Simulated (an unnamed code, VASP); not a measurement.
# LiNbO3 in VASP and in the unnamed code

File INCAR:

```
SYSTEM = LiNbO3
PREC = Accurate
ENCUT = 520
EDIFF = 1E-6
ISMEAR = 0
SIGMA = 0.05
LREAL = .False.
LASPH = .True.
NELM = 100
ALGO = Normal
ISIF = 2
LWAVE = .False.
LCHARG = .False.
GGA = PE
NBANDS = 45
```

The input KPOINTS:

```
Automatic mesh
0
Gamma
  6 6 6
  0 0 0
```

The input POSCAR:

```
LiNbO3
1.0
    2.7334000000      1.5781292259      4.4452000000
   -2.7334000000      1.5781292259      4.4452000000
    0.0000000000     -3.1562584515      4.4452000000
Li Nb O
2 2 6
Direct
    0.2500000000      0.2500000000      0.2500000000
    0.7500000000      0.7500000000      0.7500000000
    0.0000000000      0.0000000000      0.0000000000
    0.5000000000      0.5000000000      0.5000000000
    0.1303353734      0.3696646266      0.7500000000
    0.7500000000      0.1303353734      0.3696646266
    0.3696646266      0.7500000000      0.1303353734
    0.8696646266      0.6303353734      0.2500000000
    0.2500000000      0.8696646266      0.6303353734
    0.6303353734      0.2500000000      0.8696646266
```

Input for the unnamed code:

```yaml
crystal:
  lattice:
    - [2.7334, 1.5781292259, 4.4452]
    - [-2.7334, 1.5781292259, 4.4452]
    - [0.0, -3.1562584515, 4.4452]
  atoms:
    - { symbol: Li, position: [0.25, 0.25, 0.25] }
    - { symbol: Li, position: [0.75, 0.75, 0.75] }
    - { symbol: Nb, position: [0.0, 0.0, 0.0] }
    - { symbol: Nb, position: [0.5, 0.5, 0.5] }
    - { symbol: O, position: [0.1303353734, 0.3696646266, 0.75] }
    - { symbol: O, position: [0.75, 0.1303353734, 0.3696646266] }
    - { symbol: O, position: [0.3696646266, 0.75, 0.1303353734] }
    - { symbol: O, position: [0.8696646266, 0.6303353734, 0.25] }
    - { symbol: O, position: [0.25, 0.8696646266, 0.6303353734] }
    - { symbol: O, position: [0.6303353734, 0.25, 0.8696646266] }
basis:
  ecutwfc: 520.0
kpoints:
  mp_grid: { grid: [6, 6, 6] }
hamiltonian:
  xc: pbe
  pseudopotentials: { kind: paw, paw: { folder: soft_1 } }
scf:
  occupations: { method: gaussian, width: 0.05 }
output:
  forces: true
  stress: true
  eigenvalues: true
```

Alike in both runs: task single point; functional PBE; k mesh 6 × 6 × 6; occupations gaussian, width 0.05 eV; no spin polarisation.

|  | VASP | unnamed code |
| --- | --- | --- |
| version | VASP 6.6.1 | unnamed code |
| potentials or method | VASP PAW PBE potentials, release 64 (Li_sv, Nb_sv, O) | scalar-relativistic, plane waves, PAW |
| plane-wave cutoff (eV) | 520 | 520 |
| valence electrons in the cell | 68 | 68 |

```csv
,VASP,unnamed code,unnamed code less VASP
gap on the k mesh at the Fermi level (eV),2.17,2.18,+0.012
least direct gap on the mesh (eV),2.17,2.18,+0.012
rms of the force components (eV/Å),0.245,0.240,-0.0054
```

Atom by atom the forces differ by 0.005 eV/Å (rms over components).

Noted on VASP's run: the cutoff is under 1.25 times that of the potentials, so the pressure is a little rough.

How long it took:

|  | VASP | unnamed code |
| --- | --- | --- |
| wall time | not given | 12 s |
| run on | 1 core | 2 threads |
| processor | Intel Xeon 6975P-C (Granite Rapids) | Arm Neoverse N1 |
| launch command | `mpirun -np 1 vasp_std > vasp.out` | `dft run input.yaml --threads 2 --pin off --max-ram 4096MiB --backend cpu --events-out ev --progress --plain --runs-dir out` |

Each time is that of a single run on a host shared with other jobs, which can slow it. A time includes anything else that the run computed. The unnamed code was a development build. These times show the scale of the cost.
